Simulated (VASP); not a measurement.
Here is a VASP 6.6.1 calculation.

File INCAR:

```
SYSTEM = TiO2
PREC     = Accurate       ! precision mode
ENCUT    = 600            ! plane-wave cutoff, eV
EDIFF    = 1E-6           ! SCF threshold, eV
ISMEAR   = -1             ! smearing method
SIGMA    = 0.05           ! smearing width, eV
LREAL    = .FALSE.        ! projectors in reciprocal space
LASPH    = .TRUE.         ! aspherical terms in the spheres
NELM     = 200            ! most SCF steps
ALGO     = Normal         ! electronic algorithm
ISIF     = 2              ! what is computed and relaxed
LWAVE    = .FALSE.        ! write WAVECAR
LCHARG   = .FALSE.        ! write CHGCAR
LMAXMIX  = 4              ! l up to which the mixer works
LDAU     = .TRUE.         ! DFT+U
LDAUTYPE = 2            
LDAUL    = 2 -1           ! shell
LDAUU    = 2 0            ! U, eV
LDAUJ    = 0 0          
LDAUPRINT= 1            
GGA      = CA             ! functional
NBANDS   = 60             ! bands
GGA_COMPAT= .FALSE.      
KPAR     = 4
```

The input KPOINTS:

```
regular mesh
0
G
  6 6 6
  0 0 0
```

The input POSCAR:

```
TiO2
1.0
    4.8126997814      0.0000000000      0.0000000000
    0.0000000000      4.8718844600      0.0000000000
   -0.8628854487      0.0000000000      4.9665942755
Ti O
4 8
Direct
    0.2774352600      0.0528083600      0.2131482700
    0.7225647400      0.5528083600      0.2868517300
    0.7225647400      0.9471916400      0.7868517300
    0.2774352600      0.4471916400      0.7131482700
    0.0638382200      0.1769655200      0.8515567400
    0.9361617800      0.6769655200      0.6484432600
    0.9361617800      0.8230344800      0.1484432600
    0.0638382200      0.3230344800      0.3515567400
    0.4453609900      0.7576317400      0.4667718600
    0.5546390100      0.2576317400      0.0332281400
    0.5546390100      0.2423682600      0.5332281400
    0.4453609900      0.7423682600      0.9667718600
```

Potentials or basis: VASP PAW LDA potentials, release 64 (Ti_sv, O).

Command:

```console
$ cat potpaw_LDA.64/Ti_sv/POTCAR potpaw_LDA.64/O/POTCAR > POTCAR
$ mpirun -np 4 vasp_std > vasp.out
```

Q: Estimate the band gap on the k mesh.

A: 2.41 eV (least direct gap 2.48 eV).

Q: What does it give for the largest force?

A: 0.161 eV/Å.

Q: What does it give for the pressure?

A: -5.2 GPa.

Eigenvalues of the final occupation matrices:
```tsv
site	spin	trace	eigenvalues
site 1 d	1	0.87	0.10 0.13 0.17 0.23 0.24
site 1 d	2	0.87	0.10 0.13 0.17 0.23 0.24
site 2 d	1	0.87	0.10 0.13 0.17 0.23 0.24
site 2 d	2	0.87	0.10 0.13 0.17 0.23 0.24
site 3 d	1	0.87	0.10 0.13 0.17 0.23 0.24
site 3 d	2	0.87	0.10 0.13 0.17 0.23 0.24
site 4 d	1	0.87	0.10 0.13 0.17 0.23 0.24
site 4 d	2	0.87	0.10 0.13 0.17 0.23 0.24
```

Caveat: the cell stands under tension. A k mesh can miss the band edges.

Time and hardware: the LDA+U single point behind this (12 atoms in its input) took 2 min (wall time) on 4 MPI ranks of Intel Xeon 6975P-C (Granite Rapids). The host was shared with other jobs.
